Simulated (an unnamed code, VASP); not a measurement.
## One calculation of GaN, two programs

INCAR

```
SYSTEM = GaN
PREC     = Accurate       ! precision mode
ENCUT    = 520            ! plane-wave cutoff, eV
EDIFF    = 1E-6           ! SCF threshold, eV
ISMEAR   = 0              ! smearing method
SIGMA    = 0.05           ! smearing width, eV
LREAL    = .False.        ! projectors in reciprocal space
LASPH    = .True.         ! aspherical terms in the spheres
NELM     = 100            ! most SCF steps
ALGO     = Normal         ! electronic algorithm
ISIF     = 2              ! what is computed and relaxed
LWAVE    = .False.        ! write WAVECAR
LCHARG   = .False.        ! write CHGCAR
GGA      = PE             ! functional
NBANDS   = 16             ! bands
```

The input KPOINTS:

```
regular mesh
0
Gamma
  10 10 10
  0 0 0
```

POSCAR

```
GaN
1.0
    0.0000000000      2.2742384928      2.2742384928
    2.2742384928      0.0000000000      2.2742384928
    2.2742384928      2.2742384928      0.0000000000
Ga N
1 1
Direct
    0.0000000000      0.0000000000      0.0000000000
    0.6510657850      0.6510657850      0.8489342150
```

Input for the unnamed code:

```yaml
crystal:
  lattice:
    - [0.0, 2.2742384928, 2.2742384928]
    - [2.2742384928, 0.0, 2.2742384928]
    - [2.2742384928, 2.2742384928, 0.0]
  atoms:
    - { symbol: Ga, position: [0.0, 0.0, 0.0] }
    - { symbol: "N", position: [0.651065785, 0.651065785, 0.848934215] }
basis:
  ecutwfc: 420
kpoints:
  mp_grid: { grid: [10, 10, 10] }
hamiltonian:
  xc: pbe
scf:
  occupations: { method: gaussian, width: 0.05 }
output:
  forces: true
  stress: true
  eigenvalues: true
```

Alike in both runs: task single point; functional PBE; k mesh 10 × 10 × 10; occupations gaussian, width 0.05 eV; no spin polarisation.

|  | VASP | unnamed code |
| --- | --- | --- |
| version | VASP 6.6.1 | unnamed code |
| potentials or method | VASP PAW PBE potentials, release 64 (Ga_d, N), cutoff 520 eV | scalar-relativistic, plane waves, PAW |
| valence electrons in the cell | 18 | 18 |

|  | VASP | unnamed code | unnamed code less VASP |
| --- | --- | --- | --- |
| gap on the k mesh at the Fermi level (eV) | 1.31 | 1.31 | -0.006 |
| least direct gap on the mesh (eV) | 1.31 | 1.31 | -0.006 |
| pressure (GPa) | 15.8 | 16.3 | +0.52 |
| traceless stress, the component that is largest in VASP (GPa) | -23.89 | -24.71 | -0.821 |
| rms of the force components (eV/Å) | 2.226 | 2.263 | +0.0371 |

Atom by atom the forces differ by 0.037 eV/Å (rms over components).

Cost of the runs:

|  | unnamed code | VASP |
| --- | --- | --- |
| wall time | 2.4 s | not given |
| run on | 2 threads | 1 core |
| processor | Arm Neoverse V2 | Intel Xeon 8259CL |
| launch command | `dft run input.yaml --threads 2 --pin off --max-ram 5120MiB --backend cpu --events-out ev --progress --plain --runs-dir out` | `mpirun -np 1 vasp_std > vasp.out` |

Each time is that of a single run on a host shared with other jobs, which can slow it. A run may also have computed things that aren't shown. The unnamed code was a development build. These times show the scale of the cost.
